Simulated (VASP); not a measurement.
# BeBi2 (P6/mmm) in VASP: a series of runs

The runs below take BeBi2 through single point, relaxation of cell and atoms, with PBE.

Program: VASP 6.6.1. These are calculated values, not measurements. Logs are shortened: lines on timing, memory, paths and dates and some standing lists are left out, and cuts for length are marked.

### Step 1. The cell of the first run

Symmetry: P6/mmm, No. 191, hexagonal system. The conventional cell has a = 5.516 Å, b = 5.516 Å, c = 3.135 Å, α = 90.00°, β = 90.00°, γ = 120.00°. Within 4.1 Å of Be (site symmetry 6/mmm) lie 2 Be at 3.13 Å and 12 Bi at 3.55 Å. Bi (site symmetry -6m2) has 5 Bi at 3.13 to 3.18 Å and 6 Be at 3.55 Å within 4.1 Å.

### Step 2. Single point, PBE

File INCAR:

```
  PREC = Accurate
  ENCUT = 520
  EDIFF = 1E-7
  ISMEAR = 0
  SIGMA = 0.1
  LREAL = False
  LASPH = True
  NELM = 60
  ALGO = Normal
  ISIF = 2
  LWAVE = False
  LCHARG = True
  GGA = PE
  LELF = True
  LVHAR = True
  NBANDS = 23
```

File KPOINTS:

```
Automatic mesh
0
Gamma
  6 6 6
```

File POSCAR:

```
BeBi2
1.0
    5.5155837050      0.0000000000      0.0000000000
   -2.7577918525      4.7766356052      0.0000000000
    0.0000000000      0.0000000000      3.1346922294
Be Bi
1 2
Direct
    0.0000000000      0.0000000000      0.0000000000
    0.3333333333      0.6666666667      0.5000000000
    0.6666666667      0.3333333333      0.5000000000
```

Potentials or basis: VASP PAW PBE potentials, release 64 (Be, Bi_d).

Launch:

```
cat potpaw_PBE.64/Be/POTCAR potpaw_PBE.64/Bi_d/POTCAR > POTCAR
mpirun -np 1 vasp_std > vasp.out
```

OUTCAR:

```text
PREC = Accurate
   ENCUT = 520
   EDIFF = 1E-7
   ISMEAR = 0
   LREAL = False
   LASPH = True
   NELM = 60
   ISIF = 2
   GGA = PE

 ion  position               nearest neighbor table
   1  0.000  0.000  0.000-
   2  0.333  0.667  0.500-   3 3.18   3 3.18   3 3.18
   3  0.667  0.333  0.500-   2 3.18   2 3.18   2 3.18

  LATTYP: Found a hexagonal cell.
 ALAT       =     5.5155837050
 C/A-ratio  =     0.5683337244

  Lattice vectors:

 A1 = (   5.5155837050,   0.0000000000,   0.0000000000)
 A2 = (  -2.7577918525,   4.7766356052,   0.0000000000)
 A3 = (   0.0000000000,   0.0000000000,   3.1346922294)

Analysis of symmetry for initial positions (statically):
=====================================================================
 Subroutine PRICEL returns:
 Original cell was already a primitive cell.

 Routine SETGRP: Setting up the symmetry group for a
 hexagonal supercell.

 Subroutine GETGRP returns: Found 24 space group operations
 (whereof 24 operations were pure point group operations)
 out of a pool of 24 trial point group operations.

The static configuration has the point symmetry D_6h.

Analysis of symmetry for dynamics (positions and initial velocities):
=====================================================================
 Subroutine PRICEL returns:
 Original cell was already a primitive cell.

 Routine SETGRP: Setting up the symmetry group for a
 hexagonal supercell.

 Subroutine GETGRP returns: Found 24 space group operations
 (whereof 24 operations were pure point group operations)
 out of a pool of 24 trial point group operations.

The dynamic configuration has the point symmetry D_6h.

 Subroutine INISYM returns: Found 24 space group operations
 (whereof 24 operations are pure point group operations),
 and found     1 'primitive' translations

----------------------------------------------------------------------------------------

                                     Primitive cell

  volume of cell :      82.5864

  direct lattice vectors                    reciprocal lattice vectors
     5.515583705  0.000000000  0.000000000     0.181304474  0.104676187  0.000000000
    -2.757791853  4.776635605  0.000000000     0.000000000  0.209352373  0.000000000
     0.000000000  0.000000000  3.134692229     0.000000000  0.000000000  0.319010584

  length of vectors
     5.515583705  5.515583705  3.134692229     0.209352373  0.209352373  0.319010584

  position of ions in fractional coordinates (direct lattice)
     0.000000000  0.000000000  0.000000000
     0.333333333  0.666666667  0.500000000
     0.666666667  0.333333333  0.500000000

  ion indices of the primitive-cell ions
   primitive index   ion index
                 1           1
                 2           2
                 3           3

----------------------------------------------------------------------------------------

 KPOINTS: Automatic mesh

Automatic generation of k-mesh.
 Grid dimensions read from file:
 generate k-points for:    6    6    6

 Generating k-lattice:

  Cartesian coordinates                     Fractional coordinates (reciprocal lattice)
     0.030217412  0.017446031  0.000000000     0.166666667 -0.000000000  0.000000000
     0.000000000  0.034892062  0.000000000     0.000000000  0.166666667  0.000000000
     0.000000000  0.000000000  0.053168431     0.000000000  0.000000000  0.166666667

  Length of vectors
     0.034892062  0.034892062  0.053168431

  Shift w.r.t. Gamma in fractional coordinates (k-lattice)
     0.000000000  0.000000000  0.000000000

 Subroutine IBZKPT returns following result:
 ===========================================

 Found     28 irreducible k-points:

 Following reciprocal coordinates:
            Coordinates               Weight
  0.000000  0.000000  0.000000      1.000000
  0.166667  0.000000  0.000000      6.000000
  0.333333 -0.000000  0.000000      6.000000
  0.500000  0.000000  0.000000      3.000000
  0.166667  0.166667  0.000000      6.000000
  0.333333  0.166667  0.000000     12.000000
[... 16 lines left out ...]
  0.166667  0.000000  0.500000      6.000000
  0.333333 -0.000000  0.500000      6.000000
 [... further k-points ...]
   k-points           NKPTS =     28   k-points in BZ     NKDIM =     28   number of bands    NBANDS=     23
   number of dos      NEDOS =    301   number of ions     NIONS =      3
   total plane-waves  NPLWV =  42336
   dimension x,y,z NGX =    42 NGY =   42 NGZ =   24
   dimension x,y,z NGXF=    84 NGYF=   84 NGZF=   48
   ions per type =               1   2
   NGX,Y,Z   is equivalent  to a cutoff of  12.66, 12.66, 12.73 a.u.
   NGXF,Y,Z  is equivalent  to a cutoff of  25.32, 25.32, 25.46 a.u.
 SYSTEM =  unknown system
   PREC   = accura    normal or accurate (medium, high low for compatibility)
   ISTART =      0    job   : 0-new  1-cont  2-samecut
   ICHARG =      2    charge: 1-file 2-atom 10-const
   ISPIN  =      1    spin polarized calculation?
   LNONCOLLINEAR =      F non collinear calculations
   LSORBIT =      F    spin-orbit coupling
   LASPH  =      T    aspherical Exc in radial PAW
   ENCUT  =  520.0 eV  38.22 Ry    6.18 a.u.  10.26 10.26  5.83*2*pi/ulx,y,z
   NELM   =     60;   NELMIN=  2; NELMDL= -5     # of ELM steps
   EDIFF  = 0.1E-06   stopping-criterion for ELM
   LREAL  =      F    real-space projection
   EDIFFG = 0.1E-05   stopping-criterion for IOM
   NSW    =      0    number of steps for IOM
   IBRION =     -1    ionic relax: 0-MD 1-quasi-New 2-CG
   NFREE  =      0    steps in history (QN), initial steepest desc. (CG)
   ISIF   =      2    stress and relaxation
   ISYM   =      2    0-nonsym 1-usesym 2-fastsym
   POTIM  = 0.5000    time-step for ionic-motion
   TEBEG  =    0.0;   TEEND  =   0.0 temperature during run
   PSTRESS=    0.0 pullay stress
   NELECT =      32.0000    total number of electrons
   NUPDOWN=      -1.0000    fix difference up-down
   EMIN   =  10.00;   EMAX   =-10.00  energy-range for DOS
   EFERMI =   0.00;   METHOD = LEGACY
   ISMEAR =     0;   SIGMA  =   0.10  broadening in eV -4-tet -1-fermi 0-gaus
   EFERMI_NEDOS =   21; number of points for ismear=-14 and -15
   IALGO  =     38    algorithm
   IMIX   =      4    mixing-type and parameters
     AMIX     =   0.40;   BMIX     =  1.00
     AMIX_MAG =   1.60;   BMIX_MAG =  1.00
  volume/ion in A,a.u.               =      27.53       185.77
  Fermi-wavevector in a.u.,A,eV,Ry     =   1.193499  2.255386 19.380675  1.424439
  Thomas-Fermi vector in A             =   2.329512
   LORBIT       =      0    0 simple, 1 ext, 2 COOP (PROOUT), +10 PAW based schemes
   GGA     = PE    functional components
   LHFCALC =     F    Hartree Fock is set to
   AEXX    =    0.0000 exact exchange contribution
   IVDW    =     0    specifies the selected vdW correction
   LEPSILON=     F    determine dielectric tensor
   LRPA    =     F    only Hartree local field effects (RPA)
 non-spin polarized calculation
 Gauss-broadening in eV      SIGMA  =   0.10
  energy-cutoff  :      520.00
  volume of cell :       82.59
 maximum number of plane-waves:      2256
 NGX is ok and might be reduce to    42

 number of electron      32.0000007 magnetization

 Free energy of the ion-electron system (eV)
  ---------------------------------------------------
  ext. energy  EPLUGINS =         0.00000000
  ---------------------------------------------------
  free energy    TOTEN  =        -9.10683969 eV

  energy without entropy =       -9.09675135  energy(sigma->0) =       -9.10179552

 E-fermi :   6.3402     XC(G=0):  -9.6571

 val. band max:        6.3021569411   @ k =   0.0000   0.0000   0.3333
 cond. band min:       6.3486485173   @ k =   0.1667   0.0000   0.5000
 fundamental gap:      0.0464915762
 Fermi energy:         6.3402228043

 k-point     1 :       0.0000    0.0000    0.0000
  band No.  band energies     occupation
      1     -16.9436      2.00000
      2     -16.8190      2.00000
      3     -16.7341      2.00000
      4     -16.7341      2.00000
      5     -16.6199      2.00000
      6     -16.6199      2.00000
[... 15 lines left out ...]
     22      13.6846      0.00000
     23      14.2490      0.00000

 k-point     2 :       0.1667    0.0000    0.0000
  band No.  band energies     occupation
      1     -16.9394      2.00000
      2     -16.8364      2.00000
      3     -16.7525      2.00000
      4     -16.7298      2.00000
      5     -16.6197      2.00000
      6     -16.6151      2.00000
[... 15 lines left out ...]
     22      13.5225      0.00000
     23      14.4148      0.00000

 k-point     3 :       0.3333   -0.0000    0.0000
  band No.  band energies     occupation
      1     -16.9274      2.00000
      2     -16.8688      2.00000
      3     -16.7795      2.00000
      4     -16.7258      2.00000
      5     -16.6221      2.00000
      6     -16.6068      2.00000
[... 15 lines left out ...]
     22      13.2567      0.00000
     23      14.8329      0.00000

 k-point     4 :       0.5000    0.0000    0.0000
  band No.  band energies     occupation
      1     -16.9148      2.00000
      2     -16.8900      2.00000
      3     -16.7905      2.00000
      4     -16.7250      2.00000
      5     -16.6233      2.00000
      6     -16.6010      2.00000
[... 15 lines left out ...]
     22      13.1424      0.00000
     23      13.9014      0.00000

 k-point     5 :       0.1667    0.1667    0.0000
  band No.  band energies     occupation
      1     -16.9313      2.00000
      2     -16.8593      2.00000
      3     -16.7809      2.00000
      4     -16.7155      2.00000
      5     -16.6220      2.00000
      6     -16.6114      2.00000
[... 434 lines left out ...]
 k-point    22 :       0.0000    0.0000    0.5000
  band No.  band energies     occupation
      1     -16.7644      2.00000
      2     -16.7644      2.00000
      3     -16.7188      2.00000
      4     -16.7188      2.00000
      5     -16.6758      2.00000
      6     -16.6758      2.00000
[... 15 lines left out ...]
     22       8.4048      0.00000
     23      10.5705      0.00000

 k-point    23 :       0.1667    0.0000    0.5000
  band No.  band energies     occupation
      1     -16.7664      2.00000
      2     -16.7602      2.00000
      3     -16.7363      2.00000
      4     -16.7289      2.00000
      5     -16.6803      2.00000
      6     -16.6738      2.00000
[... 15 lines left out ...]
     22       9.2629      0.00000
     23      11.0620      0.00000

 k-point    24 :       0.3333   -0.0000    0.5000
  band No.  band energies     occupation
      1     -16.7701      2.00000
      2     -16.7623      2.00000
      3     -16.7499      2.00000
      4     -16.7483      2.00000
      5     -16.6912      2.00000
      6     -16.6701      2.00000
[... 15 lines left out ...]
     22      10.3930      0.00000
     23      12.1700      0.00000

 [... further k-points ...]

------------------------ aborting loop because EDIFF is reached ----------------------------------------

  FORCE on cell =-STRESS in cart. coord.  units (eV):
  Direction    XX          YY          ZZ          XY          YZ          ZX
  --------------------------------------------------------------------------------------
  -------------------------------------------------------------------------------------
  Total       -0.0017509     -0.0017509      0.0291361      0.0000000     -0.0000000     -0.0000000
  in kB       -0.0339669     -0.0339669      0.5652417      0.0000000     -0.0000000     -0.0000000
  external PRESSURE =       0.1657693 kB  Pullay stress =       0.0000000 kB

 VOLUME and BASIS-vectors are now :
 -----------------------------------------------------------------------------
  energy-cutoff  :      520.00
  volume of cell :       82.59
      direct lattice vectors                 reciprocal lattice vectors
     5.515583705  0.000000000  0.000000000     0.181304474  0.104676187  0.000000000
    -2.757791853  4.776635605  0.000000000     0.000000000  0.209352373  0.000000000
     0.000000000  0.000000000  3.134692229     0.000000000  0.000000000  0.319010584

 POSITION                                       TOTAL-FORCE (eV/Angst)
 -----------------------------------------------------------------------------------
      0.00000      0.00000      0.00000        -0.000000      0.000000      0.000000
     -0.00000      3.18442      1.56735         0.000000      0.000000      0.000000
      2.75779      1.59221      1.56735        -0.000000      0.000000      0.000000
 -----------------------------------------------------------------------------------
    total drift:                                0.000000      0.000000     -0.000000

  FREE ENERGIE OF THE ION-ELECTRON SYSTEM (eV)
  ---------------------------------------------------
  free  energy   TOTEN  =        -9.1068396947 eV

  energy  without entropy=       -9.0967513507  energy(sigma->0) =       -9.10179552
```

Run time: 40 s. Hardware: 1 thread of Intel Xeon 8481C, shared host; peak memory 0.21 GiB.

What came out:

* Free energy: -9.1068 eV
* Pressure: 0.0 GPa
* Band gap on the k mesh: zero (bands 16 and 17 overlap by 2.76 eV)

Caveat: spin-orbit coupling is left out, which moves the levels of the heavy elements.

### Step 3. Relaxation of cell and atoms, PBE

This run uses another cell than the first one, of 21.32 Å³/atom.

File INCAR:

```
SYSTEM = BeBi2
PREC = Accurate
ENCUT = 600
EDIFF = 1E-6
ISMEAR = 0
SIGMA = 0.1
LREAL = .FALSE.
LASPH = .TRUE.
NELM = 100
ALGO = Normal
ISIF = 3
LWAVE = .FALSE.
LCHARG = .FALSE.
GGA = PE
IBRION = 2
NSW = 90
EDIFFG = -0.04
```

File KPOINTS:

```
regular mesh
0
G
  6 6 6
  0 0 0
```

File POSCAR:

```
BeBi2
1.0
    4.7180047797      0.0000000000      0.0000000000
   -2.3590023899      4.0859119945      0.0000000000
    0.0000000000      0.0000000000      3.3184756591
Be Bi
1 2
Direct
    0.0000000000      0.0000000000      0.0000000000
    0.3333333333      0.6666666667      0.5000000000
    0.6666666667      0.3333333333      0.5000000000
```

Potentials or basis: VASP PAW PBE potentials, release 64 (Be, Bi_d).

Launch:

```
cat potpaw_PBE.64/Be/POTCAR potpaw_PBE.64/Bi_d/POTCAR > POTCAR
mpirun -np 1 vasp_std > vasp.out
```

OUTCAR:

```text
SYSTEM = BeBi2
   PREC = Accurate
   ENCUT = 600
   EDIFF = 1E-6
   ISMEAR = 0
   LREAL = .FALSE.
   LASPH = .TRUE.
   NELM = 100
   ISIF = 3
   GGA = PE
   IBRION = 2
   NSW = 90
   EDIFFG = -0.04

 ion  position               nearest neighbor table
   1  0.000  0.000  0.000-
   2  0.333  0.667  0.500-   3 2.72   3 2.72   3 2.72
   3  0.667  0.333  0.500-   2 2.72   2 2.72   2 2.72

  LATTYP: Found a hexagonal cell.
 ALAT       =     4.7180047797
 C/A-ratio  =     0.7033642003

  Lattice vectors:

 A1 = (   4.7180047797,   0.0000000000,   0.0000000000)
 A2 = (  -2.3590023899,   4.0859119945,   0.0000000000)
 A3 = (   0.0000000000,   0.0000000000,   3.3184756591)

Analysis of symmetry for initial positions (statically):
[... 183 lines left out ...]
 fundamental gap:      0.0453274473
 Fermi energy:         9.4299723706
[... 1217 lines left out ...]
  FREE ENERGIE OF THE ION-ELECTRON SYSTEM (eV)
  ---------------------------------------------------
  free  energy   TOTEN  =        -8.9496885422 eV

  energy  without entropy=       -8.9390756990  energy(sigma->0) =       -8.94438212

[... ionic steps 4 to 11 ...]

--------------------------------------- Ionic step       12  -------------------------------------------

 number of electron      31.9999997 magnetization

------------------------ aborting loop because EDIFF is reached ----------------------------------------
[... 69 lines left out ...]
--------------------------------------- Ionic step       14  -------------------------------------------

 number of electron      31.9999997 magnetization

 Free energy of the ion-electron system (eV)
  ---------------------------------------------------
  ext. energy  EPLUGINS =         0.00000000
  ---------------------------------------------------
  free energy    TOTEN  =        -9.10069556 eV

  energy without entropy =       -9.09051998  energy(sigma->0) =       -9.09560777

 E-fermi :   6.3129     XC(G=0):  -9.6463

 val. band max:        6.2794880194   @ k =   0.0000   0.0000   0.3333
 cond. band min:       6.3231967853   @ k =   0.1667  -0.0000   0.5000
 fundamental gap:      0.0437087659
 Fermi energy:         6.3128874679
[... 582 lines left out ...]
  FREE ENERGIE OF THE ION-ELECTRON SYSTEM (eV)
  ---------------------------------------------------
  free  energy   TOTEN  =        -9.1006955608 eV

  energy  without entropy=       -9.0905199788  energy(sigma->0) =       -9.09560777

 reached required accuracy - stopping structural energy minimisation
```

OSZICAR:

```text
N       E                     dE             d eps       ncg     rms          rms(c)
DAV:   1     0.327012786098E+03    0.32701E+03   -0.18950E+04  1120   0.220E+03
DAV:   2     0.198427674380E+02   -0.30717E+03   -0.30188E+03  1120   0.500E+02
DAV:   3    -0.627712224073E+01   -0.26120E+02   -0.25030E+02  1328   0.161E+02
DAV:   4    -0.728281000821E+01   -0.10057E+01   -0.10010E+01  1352   0.329E+01
[... 136 lines left out ...]
DAV:   3    -0.910073508038E+01    0.31891E-02   -0.11727E-02  1476   0.155E+00    0.533E-02
DAV:   4    -0.910070466757E+01    0.30413E-04   -0.77204E-04  1240   0.305E-01    0.202E-02
DAV:   5    -0.910069908992E+01    0.55776E-05   -0.10765E-04  1544   0.137E-01    0.122E-02
DAV:   6    -0.910069586104E+01    0.32289E-05   -0.18055E-05  1244   0.650E-02    0.299E-03
DAV:   7    -0.910069556082E+01    0.30022E-06   -0.10784E-06   612   0.931E-03
  14 F= -.91006956E+01 E0= -.90956078E+01  d E =-.432139E-03
```

It took 5.8 min on 1 thread of Intel Xeon 8481C, shared host; peak memory 0.23 GiB.

What came out:

* Free energy: -9.1007 eV
* Relaxed volume: 27.60 Å³/atom
* Relaxed cell: a = 5.517 Å, b = 5.517 Å, c = 3.141 Å, α = 90.00°, β = 90.00°, γ = 120.00°
* Space group after relaxing (to 0.1 Å): P6/mmm (No. 191)
* Energy gained by relaxing: 613.4 meV/atom
* Ionic steps: 14
* Pressure after relaxing: -0.1 GPa
* Band gap on the k mesh: zero (bands 16 and 17 overlap by 2.74 eV)

The path:
| step | energy change (eV) | largest force (eV/Å) | pressure (GPa) | volume (Å³) |
| --- | --- | --- | --- | --- |
| 1 | 0.0000 | 0.0000 | 26.07 | 63.97 |
| 2 | -1.3979 | 0.0000 | -5.99 | 100.81 |
| 3 | -1.6892 | 0.0000 | -0.92 | 85.15 |
| 4 | -1.6898 | 0.0000 | -1.52 | 86.26 |
| 5 | -1.6901 | 0.0000 | -1.31 | 85.77 |
| 6 | -1.7792 | 0.0000 | -0.52 | 83.60 |
| 7 | -1.4493 | 0.0000 | 6.70 | 76.60 |
| 8 | -1.8184 | 0.0000 | 0.04 | 82.47 |
| 9 | -1.7917 | 0.0000 | 2.44 | 79.53 |
| 10 | -1.8352 | 0.0000 | 0.66 | 81.48 |
| 11 | -1.8359 | 0.0000 | 0.84 | 81.23 |
| 12 | -1.8391 | 0.0000 | -0.01 | 82.80 |
| 13 | -1.8398 | 0.0000 | 0.22 | 82.34 |
| 14 | -1.8402 | 0.0000 | -0.07 | 82.80 |

Final structure:
```cif
data_structure
_symmetry_space_group_name_H-M 'P 1'
_symmetry_Int_Tables_number 1
_cell_length_a 5.5175
_cell_length_b 5.5175
_cell_length_c 3.1406
_cell_angle_alpha 90.000
_cell_angle_beta 90.000
_cell_angle_gamma 120.000
_cell_volume 82.80
loop_
_atom_site_label
_atom_site_type_symbol
_atom_site_fract_x
_atom_site_fract_y
_atom_site_fract_z
_atom_site_occupancy
Be1 Be 0.00000 0.00000 0.00000 1
Bi1 Bi 0.33333 0.66667 0.50000 1
Bi2 Bi 0.66667 0.33333 0.50000 1
```

Caveat: the volume moved by over 15 % at a fixed basis, so the end points are rough; spin-orbit coupling is left out, which moves the levels of the heavy elements.

The gap in the log of VASP goes by the Fermi energy; the results here count the filled bands.